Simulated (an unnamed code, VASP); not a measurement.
## Two plane-wave programs on Cs

```
CELL_PARAMETERS angstrom
4.73668 0.00000 0.00000
0.00000 4.73668 0.00000
0.00000 0.00000 4.73668
ATOMIC_POSITIONS crystal
Cs 0.00000 0.00000 0.00000
```

Alike in both runs: functional LDA; k mesh 7 × 7 × 7; occupations fermi-dirac, width 0.1 eV; no spin polarisation.

The unnamed code relaxed the structure, and its values are those at the end. VASP's run is a single point on that final structure, the one shown.

|  | VASP | unnamed code |
| --- | --- | --- |
| version | VASP 6.6.1 | unnamed code |
| potentials or method | VASP PAW LDA potentials, release 64 (Cs_sv) | plane waves (420 eV) with PAW, scalar-relativistic |
| plane-wave cutoff (eV) | 520 | 420 |
| valence electrons in the cell | 9 | 9 |

```csv
,VASP,unnamed code,unnamed code less VASP
pressure (GPa),0.0,0.0,+0.01
```

The unnamed code warns that its potentials were made for another functional, while VASP's fit it. LDA's correlation is that of Perdew and Zunger in VASP and of Perdew and Wang (1992) in the unnamed code.

Spin-orbit coupling is off throughout.

How long it took:

|  | unnamed code | VASP |
| --- | --- | --- |
| wall time | 3.3 s | not given |
| run on | 2 threads | 1 core |
| processor | Arm Neoverse V1 | AMD EPYC 9R45 (Zen 5) |
| launch command | not recorded | `mpirun -np 1 vasp_std > vasp.out` |

Each time is that of a single run on a shared host, so it is rough. The unnamed code's time covers its whole relaxation, of 5 steps. The unnamed code was a development build.
